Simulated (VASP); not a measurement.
# V4O in VASP: notebook

The runs below take V4O through single point, with PBE.

Program: VASP 6.6.1. These are calculated values, not measurements. Logs are shortened: lines on timing, memory, paths and dates and some standing lists are left out, and cuts for length are marked.

## 1. The cell of the first run

The cell holds a slab with vacuum, 5 atoms: a = 2.997 Å, b = 2.997 Å, c = 21.333 Å, α = 90.00°, β = 90.00°, γ = 90.00°.

## 2. Single point, PBE

INCAR

```
SYSTEM = V4O
  PREC = Accurate
  ENCUT = 520
  EDIFF = 1E-6
  ISMEAR = 0
  SIGMA = 0.1
  LREAL = .False.
  LASPH = .True.
  NELM = 100
  ALGO = Normal
  ISIF = 2
  LWAVE = .False.
  LCHARG = .False.
  LDIPOL = .True.
  IDIPOL = 3
  DIPOL = 0.5 0.5 0.336
  GGA = PE
  NBANDS = 37
```

KPOINTS

```
Automatic mesh
0
Gamma
  9 9 1
  0 0 0
```

POSCAR

```
V4O
1.0
    2.9971751491      0.0000000000      0.0000000000
    0.0000000000      2.9971751491      0.0000000000
    0.0000000000      0.0000000000     21.3333819395
V O
4 1
Direct
    0.5000000000      0.5000000000      0.1874995728
    0.0000000000      0.0000000000      0.2577457053
    0.5000000000      0.5000000000      0.3267158760
    0.0000000000      0.0000000000      0.3906263884
    0.0000000000      0.0000000000      0.5195323447
```

Potentials or basis: VASP PAW PBE potentials, release 64 (V_sv, O).

Launch:

```
$ cat potpaw_PBE.64/V_sv/POTCAR potpaw_PBE.64/O/POTCAR > POTCAR
$ mpirun -np 1 vasp_std > vasp.out
```

OUTCAR:

```text
SYSTEM = V4O
   PREC = Accurate
   ENCUT = 520
   EDIFF = 1E-6
   ISMEAR = 0
   LREAL = .False.
   LASPH = .True.
   NELM = 100
   ISIF = 2
   GGA = PE

 ion  position               nearest neighbor table
   1  0.500  0.500  0.187-   2 2.60   2 2.60   2 2.60   2 2.60
   2  0.000  0.000  0.258-   3 2.58   3 2.58   3 2.58   3 2.58   1 2.60   1 2.60   1 2.60   1 2.60
                             4 2.83
   3  0.500  0.500  0.327-   4 2.52   4 2.52   4 2.52   4 2.52   2 2.58   2 2.58   2 2.58   2 2.58

   4  0.000  0.000  0.391-   3 2.52   3 2.52   3 2.52   3 2.52   2 2.83
   5  0.000  0.000  0.520-

  LATTYP: Found a simple tetragonal cell.
 ALAT       =     2.9971751491
 C/A-ratio  =     7.1178295823

  Lattice vectors:

 A1 = (   2.9971751491,   0.0000000000,   0.0000000000)
 A2 = (   0.0000000000,   2.9971751491,   0.0000000000)
 A3 = (   0.0000000000,   0.0000000000,  21.3333819395)

Analysis of symmetry for initial positions (statically):
=====================================================================
 Subroutine PRICEL returns:
 Original cell was already a primitive cell.

 Routine SETGRP: Setting up the symmetry group for a
 simple tetragonal supercell.

 Subroutine GETGRP returns: Found  8 space group operations
 (whereof  8 operations were pure point group operations)
 out of a pool of 16 trial point group operations.

The static configuration has the point symmetry C_4v.

Analysis of symmetry for dynamics (positions and initial velocities):
=====================================================================
 Subroutine PRICEL returns:
 Original cell was already a primitive cell.

 Routine SETGRP: Setting up the symmetry group for a
 simple tetragonal supercell.

 Subroutine GETGRP returns: Found  8 space group operations
 (whereof  8 operations were pure point group operations)
 out of a pool of 16 trial point group operations.

The dynamic configuration has the point symmetry C_4v.

 Subroutine INISYM returns: Found  8 space group operations
 (whereof  8 operations are pure point group operations),
 and found     1 'primitive' translations

----------------------------------------------------------------------------------------

                                     Primitive cell

  volume of cell :     191.6390

[... 89 lines left out ...]
   NFREE  =      0    steps in history (QN), initial steepest desc. (CG)
   ISIF   =      2    stress and relaxation
   ISYM   =      2    0-nonsym 1-usesym 2-fastsym
   POTIM  = 0.5000    time-step for ionic-motion
   TEBEG  =    0.0;   TEEND  =   0.0 temperature during run
   PSTRESS=    0.0 pullay stress
   NELECT =      58.0000    total number of electrons
   NUPDOWN=      -1.0000    fix difference up-down
   EMIN   =  10.00;   EMAX   =-10.00  energy-range for DOS
   EFERMI =   0.00;   METHOD = LEGACY
   ISMEAR =     0;   SIGMA  =   0.10  broadening in eV -4-tet -1-fermi 0-gaus
   EFERMI_NEDOS =   21; number of points for ismear=-14 and -15
   IALGO  =     38    algorithm
   IMIX   =      4    mixing-type and parameters
     AMIX     =   0.40;   BMIX     =  1.00
     AMIX_MAG =   1.60;   BMIX_MAG =  1.00
  volume/ion in A,a.u.               =      38.33       258.65
  Fermi-wavevector in a.u.,A,eV,Ry     =   1.099148  2.077089 16.437557  1.208126
  Thomas-Fermi vector in A             =   2.235538
   LORBIT       =      0    0 simple, 1 ext, 2 COOP (PROOUT), +10 PAW based schemes
   GGA     = PE    functional components
   LHFCALC =     F    Hartree Fock is set to
   AEXX    =    0.0000 exact exchange contribution
   IVDW    =     0    specifies the selected vdW correction
   LEPSILON=     F    determine dielectric tensor
   LRPA    =     F    only Hartree local field effects (RPA)
 non-spin polarized calculation
 Gauss-broadening in eV      SIGMA  =   0.10
  energy-cutoff  :      520.00
  volume of cell :      191.64
 maximum number of plane-waves:      5215
 NGX is ok and might be reduce to    24
   NGX = 11   NGY = 11   NGZ = 79

 dipolmoment           0.000000      0.000000     -0.216898 electrons x Angstroem

 number of electron      57.9999986 magnetization

 dipolmoment           0.000000      0.000000      0.275635 electrons x Angstroem

 Free energy of the ion-electron system (eV)
  ---------------------------------------------------
  ext. energy  EPLUGINS =         0.00000000
  ---------------------------------------------------
  free energy    TOTEN  =       -35.77582578 eV

  energy without entropy =      -35.73258878  energy(sigma->0) =      -35.75420728

 E-fermi :  -1.4611     XC(G=0):  -5.3658

 val. band max:       -1.4754305192   @ k =   0.4444   0.0000   0.0000
 cond. band min:      -1.4387205314   @ k =   0.0000   0.0000   0.0000
 fundamental gap:      0.0367099879
 Fermi energy:        -1.4611087659

 k-point     1 :       0.0000    0.0000    0.0000
  band No.  band energies     occupation
      1     -65.7937      2.00000
      2     -65.7725      2.00000
      3     -65.3168      2.00000
      4     -65.0433      2.00000
      5     -39.7059      2.00000
      6     -39.6681      2.00000
[... 589 lines left out ...]
     36       0.8330      0.00000
     37       0.9023      0.00000

------------------------ aborting loop because EDIFF is reached ----------------------------------------

 vacuum level on the upper side and lower side of the slab       (xc-potential included)         2.683        -2.731

  FORCE on cell =-STRESS in cart. coord.  units (eV):
  Direction    XX          YY          ZZ          XY          YZ          ZX
  --------------------------------------------------------------------------------------
  -------------------------------------------------------------------------------------
  Total       -4.4191646     -4.4191646     -6.3076226      0.0000000     -0.0000000     -0.0000000
  in kB      -36.9459474    -36.9459474    -52.7341961      0.0000000     -0.0000000     -0.0000000
  external PRESSURE =     -42.2086969 kB  Pullay stress =       0.0000000 kB

 VOLUME and BASIS-vectors are now :
 -----------------------------------------------------------------------------
  energy-cutoff  :      520.00
  volume of cell :      191.64
      direct lattice vectors                 reciprocal lattice vectors
     2.997175149  0.000000000  0.000000000     0.333647501  0.000000000  0.000000000
     0.000000000  2.997175149  0.000000000     0.000000000  0.333647501  0.000000000
     0.000000000  0.000000000 21.333381940     0.000000000  0.000000000  0.046874893

 POSITION                                       TOTAL-FORCE (eV/Angst)
 -----------------------------------------------------------------------------------
      1.49859      1.49859      4.00000         0.000000     -0.000000      0.604285
      0.00000      0.00000      5.49859         0.000000     -0.000000     -0.739766
      1.49859      1.49859      6.96995         0.000000      0.000000     -0.511930
      0.00000      0.00000      8.33338         0.000000     -0.000000      3.006755
      0.00000      0.00000     11.08338         0.000000     -0.000000     -2.359344
 -----------------------------------------------------------------------------------
    total drift:                                0.000000      0.000000      0.000394

  FREE ENERGIE OF THE ION-ELECTRON SYSTEM (eV)
  ---------------------------------------------------
  free  energy   TOTEN  =       -35.7758257809 eV

  energy  without entropy=      -35.7325887793  energy(sigma->0) =      -35.75420728

 vacuum level on the upper side and lower side of the slab         7.993         2.440
```

stdout:

```text
POSCAR found type information on POSCAR V O
 POSCAR found :  2 types and       5 ions
 scaLAPACK will be used
 LDA part: xc-table for (Slater+PW92), standard interpolation
 POSCAR, INCAR and KPOINTS ok, starting setup
 FFT: planning ... GRIDC
 FFT: planning ... GRID_SOFT
 FFT: planning ... GRID
 WAVECAR not read
 entering main loop
```

Wall time 1.8 min (1 thread of Intel Xeon 6975P-C (Granite Rapids), shared host); peak memory 0.32 GiB.

What came out:

```
Free energy            : -35.7758 eV
Largest force          : 3.007 eV/Å
Band gap on the k mesh : zero (band 29 reaches -1.27 eV, above the bottom of band 30 at -1.83 eV)
```

Forces in eV/Å, atoms in the order of the input:
```
V    0.000  0.000  0.604
V    0.000  0.000 -0.740
V    0.000  0.000 -0.512
V    0.000  0.000  3.007
O    0.000  0.000 -2.359
```

Caveat: the run has no spin polarisation. With open d or f shells a metallic result of PBE can be an artefact of self-interaction; +U or a hybrid may open a gap.

## 3. Single point, PBE

INCAR

```
SYSTEM = V4O
PREC     = Accurate       ! precision mode
ENCUT    = 520            ! plane-wave cutoff, eV
EDIFF    = 1E-6           ! SCF threshold, eV
ISMEAR   = 0              ! smearing method
SIGMA    = 0.1            ! smearing width, eV
LREAL    = .FALSE.        ! projectors in reciprocal space
LASPH    = .TRUE.         ! aspherical terms in the spheres
NELM     = 80             ! most SCF steps
ALGO     = Normal         ! electronic algorithm
ISIF     = 2              ! what is computed and relaxed
LWAVE    = .FALSE.        ! write WAVECAR
LCHARG   = .FALSE.        ! write CHGCAR
LDIPOL   = .TRUE.       
IDIPOL   = 3            
DIPOL    = 0.5 0.5 0.348
GGA      = PE             ! functional
NBANDS   = 37             ! bands
```

KPOINTS

```
regular mesh
0
G
  9 9 1
  0 0 0
```

POSCAR, as its differences from that of step 2:

```diff
@@ -12,2 +12,2 @@
     0.0000000000      0.0000000000      0.3906263884
-    0.0000000000      0.0000000000      0.5195323447
+    0.0000000000      0.0000000000      0.5757822165
```

Potentials or basis: VASP PAW PBE potentials, release 64 (V_sv, O).

Launch:

```
$ cat potpaw_PBE.64/V_sv/POTCAR potpaw_PBE.64/O/POTCAR > POTCAR
$ mpirun -np 1 vasp_std > vasp.out
```

OUTCAR:

```text
SYSTEM = V4O
   PREC = Accurate
   ENCUT = 520
   EDIFF = 1E-6
   ISMEAR = 0
   LREAL = .FALSE.
   LASPH = .TRUE.
   NELM = 80
   ISIF = 2
   GGA = PE

 ion  position               nearest neighbor table
   1  0.500  0.500  0.187-   2 2.60   2 2.60   2 2.60   2 2.60
   2  0.000  0.000  0.258-   3 2.58   3 2.58   3 2.58   3 2.58   1 2.60   1 2.60   1 2.60   1 2.60
                             4 2.83
   3  0.500  0.500  0.327-   4 2.52   4 2.52   4 2.52   4 2.52   2 2.58   2 2.58   2 2.58   2 2.58

   4  0.000  0.000  0.391-   3 2.52   3 2.52   3 2.52   3 2.52   2 2.83
   5  0.000  0.000  0.576-

  LATTYP: Found a simple tetragonal cell.
 ALAT       =     2.9971751491
 C/A-ratio  =     7.1178295823

  Lattice vectors:

 A1 = (   2.9971751491,   0.0000000000,   0.0000000000)
 A2 = (   0.0000000000,   2.9971751491,   0.0000000000)
 A3 = (   0.0000000000,   0.0000000000,  21.3333819395)

Analysis of symmetry for initial positions (statically):
=====================================================================
 Subroutine PRICEL returns:
 Original cell was already a primitive cell.

 Routine SETGRP: Setting up the symmetry group for a
 simple tetragonal supercell.

 Subroutine GETGRP returns: Found  8 space group operations
 (whereof  8 operations were pure point group operations)
 out of a pool of 16 trial point group operations.

The static configuration has the point symmetry C_4v.

Analysis of symmetry for dynamics (positions and initial velocities):
=====================================================================
 Subroutine PRICEL returns:
 Original cell was already a primitive cell.

 Routine SETGRP: Setting up the symmetry group for a
 simple tetragonal supercell.

 Subroutine GETGRP returns: Found  8 space group operations
 (whereof  8 operations were pure point group operations)
 out of a pool of 16 trial point group operations.

The dynamic configuration has the point symmetry C_4v.
[... 120 lines left out ...]
   GGA     = PE    functional components
   LHFCALC =     F    Hartree Fock is set to
   AEXX    =    0.0000 exact exchange contribution
   IVDW    =     0    specifies the selected vdW correction
   LEPSILON=     F    determine dielectric tensor
   LRPA    =     F    only Hartree local field effects (RPA)
 non-spin polarized calculation
 Gauss-broadening in eV      SIGMA  =   0.10
  energy-cutoff  :      520.00
  volume of cell :      191.64
 maximum number of plane-waves:      5215
 NGX is ok and might be reduce to    24
   NGX = 11   NGY = 11   NGZ = 79

 dipolmoment           0.000000      0.000000     -0.014071 electrons x Angstroem

 number of electron      57.9999986 magnetization

 dipolmoment           0.000000      0.000000      0.273042 electrons x Angstroem

 Free energy of the ion-electron system (eV)
  ---------------------------------------------------
  ext. energy  EPLUGINS =         0.00000000
  ---------------------------------------------------
  free energy    TOTEN  =       -34.39244152 eV

  energy without entropy =      -34.33049030  energy(sigma->0) =      -34.36146591

 E-fermi :  -1.2849     XC(G=0):  -5.5352

 val. band max:       -1.2901437322   @ k =   0.0000   0.0000   0.0000
 cond. band min:      -1.2825217483   @ k =   0.1111   0.0000   0.0000
 fundamental gap:      0.0076219840
 Fermi energy:        -1.2848657839

 k-point     1 :       0.0000    0.0000    0.0000
  band No.  band energies     occupation
      1     -65.6131      2.00000
      2     -65.5831      2.00000
      3     -65.1741      2.00000
      4     -64.9434      2.00000
      5     -39.5624      2.00000
      6     -39.5064      2.00000
[... 589 lines left out ...]
     36       1.0031      0.00000
     37       1.0134      0.00000

------------------------ aborting loop because EDIFF is reached ----------------------------------------

 vacuum level on the upper side and lower side of the slab       (xc-potential included)         2.556        -2.859

  FORCE on cell =-STRESS in cart. coord.  units (eV):
  Direction    XX          YY          ZZ          XY          YZ          ZX
  --------------------------------------------------------------------------------------
  -------------------------------------------------------------------------------------
  Total       -5.1113387     -5.1113387     -2.3588328      0.0000000      0.0000000      0.0000000
  in kB      -42.7327938    -42.7327938    -19.7207660      0.0000000      0.0000000      0.0000000
  external PRESSURE =     -35.0621178 kB  Pullay stress =       0.0000000 kB

 VOLUME and BASIS-vectors are now :
 -----------------------------------------------------------------------------
  energy-cutoff  :      520.00
  volume of cell :      191.64
      direct lattice vectors                 reciprocal lattice vectors
     2.997175149  0.000000000  0.000000000     0.333647501  0.000000000  0.000000000
     0.000000000  2.997175149  0.000000000     0.000000000  0.333647501  0.000000000
     0.000000000  0.000000000 21.333381940     0.000000000  0.000000000  0.046874893

 POSITION                                       TOTAL-FORCE (eV/Angst)
 -----------------------------------------------------------------------------------
      1.49859      1.49859      4.00000         0.000000     -0.000000      0.547884
      0.00000      0.00000      5.49859         0.000000      0.000000     -0.577546
      1.49859      1.49859      6.96995         0.000000     -0.000000     -0.076811
      0.00000      0.00000      8.33338         0.000000     -0.000000      0.542560
      0.00000      0.00000     12.28338         0.000000     -0.000000     -0.436087
 -----------------------------------------------------------------------------------
    total drift:                                0.000000      0.000000      0.001399

  FREE ENERGIE OF THE ION-ELECTRON SYSTEM (eV)
  ---------------------------------------------------
  free  energy   TOTEN  =       -34.3924415248 eV

  energy  without entropy=      -34.3304902974  energy(sigma->0) =      -34.36146591

 vacuum level on the upper side and lower side of the slab         8.056         2.503
```

Wall time 2.1 min (1 thread of Intel Xeon 6975P-C (Granite Rapids), shared host); peak memory 0.32 GiB.

Results:

- Free energy: -34.3924 eV
- Largest force: 0.578 eV/Å
- Band gap on the k mesh: zero (band 29 reaches -1.11 eV, above the bottom of band 30 at -1.39 eV)

Forces on the atoms (eV/Å):
```
V    0.000  0.000  0.548
V    0.000  0.000 -0.578
V    0.000  0.000 -0.077
V    0.000  0.000  0.543
O    0.000  0.000 -0.436
```

Levels at points of the mesh, in eV from the Fermi level:
| k point | band 25 | band 26 | band 27 | band 28 | band 29 | band 30 | band 31 | band 32 | band 33 | band 34 |
| --- | --- | --- | --- | --- | --- | --- | --- | --- | --- | --- |
| (0.00, 0.00, 0.00) | -0.05 | -0.01 | 0.14 | 0.14 | 0.18 | 0.26 | 0.26 | 0.36 | 0.36 | 0.92 |

Caveat: the run has no spin polarisation.
